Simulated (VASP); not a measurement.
Be3Te2O:

```
CELL_PARAMETERS angstrom
5.20000 0.00000 0.00000
-2.60000 4.50333 0.00000
0.00000 0.00000 4.07000
ATOMIC_POSITIONS crystal
Be 0.30000 0.00000 0.00000
Be 0.00000 0.30000 0.00000
Be 0.70000 0.70000 0.00000
Te 0.33333 0.66667 0.50000
Te 0.66667 0.33333 0.50000
O 0.00000 0.00000 0.00000
```

```yaml
Program: VASP 6.6.1
Task: relaxation of cell and atoms
Functional: PBE
Potentials_or_basis: VASP PAW PBE potentials, release 64 (Be, Te, O)
Cutoff: 600 eV
k_mesh: 3 × 3 × 3
Occupations: gaussian, width 0.15 eV
Spin: no spin polarisation
```

At the start: pressure 6.8 GPa; volume 15.88 Å³/atom.

**Question.** Where does the relaxation end?

**Answer.** Over 15 steps the energy falls by 243.7 meV/atom and the volume is 16.67 Å³/atom (+5.0 %); space group P-62m (No. 189, to 0.1 Å) before and after.

The path:
```tsv
step	energy change (eV)	largest force (eV/Å)	pressure (GPa)	volume (Å³)
1	0.0000	0.5653	6.85	95.31
2	-0.5143	1.2382	-1.91	104.83
3	-0.6233	1.5206	-5.83	111.39
4	-0.9951	1.1191	-6.25	111.94
5	-1.1778	0.6322	-6.20	112.22
6	-1.3842	0.1390	-1.81	104.92
7	-1.3911	0.3239	-0.75	103.51
8	-1.4140	0.1282	-0.54	102.17
9	-1.4297	0.1700	-0.08	100.10
10	-1.4306	0.2447	0.10	99.55
11	-1.4455	0.1810	0.50	99.03
12	-1.4375	0.0391	2.02	97.40
13	-1.4528	0.0466	1.42	98.22
14	-1.4533	0.0888	1.12	98.48
15	-1.4620	0.0794	0.12	100.04
```

Final structure:
```xyz
6
Lattice="5.8396 0.0000 0.0000 -2.9198 5.0572 0.0000 0.0000 0.0000 3.3875" Properties=species:S:1:pos:R:3 pbc="T T T"
Be    1.5658    0.0000    0.0000
Be   -0.7829    1.3560    0.0000
Be    2.1369    3.7012    0.0000
Te    0.0000    3.3715    1.6937
Te    2.9198    1.6857    1.6937
O     0.0000    0.0000    0.0000
```

Caveat: the k points lie up to 0.62 Å⁻¹ apart in the final cell, too coarse for converged energies and pressures of a metal; a cell axis changed by over 15 % at a fixed basis, so the end point is rough; the relaxation stopped at a loose force limit of 0.08 eV/Å, so its end isn't a converged minimum.

Cost: the PBE cell relaxation behind this (6 atoms in its input) took 4.8 min of wall time on one MPI rank of Intel Xeon 8481C. Command: `mpirun -np 1 vasp_std > vasp.out`. The host was shared, so the time is rough.
